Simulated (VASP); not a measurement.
Be2P: single point with r2SCAN

Crystal: Be2P.

```
CELL_PARAMETERS angstrom
0.00336 2.51796 2.53689
2.48843 0.00562 2.53464
2.43091 2.45818 0.06314
ATOMIC_POSITIONS crystal
Be 0.26216 0.25658 0.24494
Be 0.71576 0.74855 0.78554
P 0.03152 0.03584 0.95386
```

```
Program             : VASP 6.6.1
Task                : single point
Functional          : r2SCAN
Potentials or basis : VASP PAW PBE potentials, release 64 (Be, P)
Cutoff              : 660 eV
k mesh              : 6 × 6 × 6
Occupations         : gaussian, width 0.1827 eV
Spin                : no spin polarisation
```

| Item | Value |
| --- | --- |
| Pressure | 19.6 GPa |
| Largest force | 2.035 eV/Å |
| Band gap on the k mesh | zero (an odd number of electrons rules out a gap without spin polarisation) |

Forces in eV/Å, atoms in the order of the input:
```
Be  -0.635 -0.639  0.927
Be  -0.318  0.425  0.858
P    0.953  0.214 -1.785
```

Stress tensor (GPa, compression positive):
```
20.71 -0.67 -6.75
-0.67 18.99 -2.45
-6.75 -2.45 19.17
```

Levels at points of the mesh, in eV from the Fermi level:
| k point | band 1 | band 2 | band 3 | band 4 | band 5 | band 6 | band 7 | band 8 | band 9 |
| --- | --- | --- | --- | --- | --- | --- | --- | --- | --- |
| (0.00, 0.00, 0.00) | -16.78 | -3.27 | -2.61 | -2.36 | -0.80 | -0.38 | 0.44 | 4.06 | 6.68 |
| (0.50, 0.00, 0.00) | -14.50 | -10.61 | -4.41 | -4.13 | 0.59 | 0.68 | 1.43 | 6.88 | 9.33 |
| (0.00, 0.50, 0.00) | -14.51 | -10.50 | -4.62 | -3.97 | 0.18 | 0.63 | 1.38 | 6.71 | 9.62 |
| (0.50, 0.50, 0.00) | -13.64 | -9.49 | -7.14 | -6.54 | -1.59 | -0.69 | 7.90 | 8.46 | 10.74 |
| (0.00, 0.00, 0.50) | -14.25 | -10.35 | -4.89 | -4.25 | -0.48 | 0.21 | 1.02 | 6.34 | 10.30 |
| (0.50, 0.00, 0.50) | -13.65 | -9.43 | -6.97 | -6.57 | -1.68 | -1.05 | 7.70 | 8.45 | 10.88 |
| (0.00, 0.50, 0.50) | -13.58 | -9.33 | -7.14 | -6.60 | -1.89 | -1.08 | 7.92 | 8.16 | 11.21 |
| (0.50, 0.50, 0.50) | -14.53 | -10.44 | -4.61 | -3.99 | 0.10 | 0.60 | 1.45 | 6.57 | 9.36 |

Wall time 2.3 min on 1 thread of Intel Xeon 8481C, with other jobs on the host, peak memory 0.2 GiB.

Caveat: the k points lie up to 0.37 Å⁻¹ apart, too coarse for converged energies and pressures of a metal; the PAW data sets were made with another functional, which shifts forces and pressure a little.
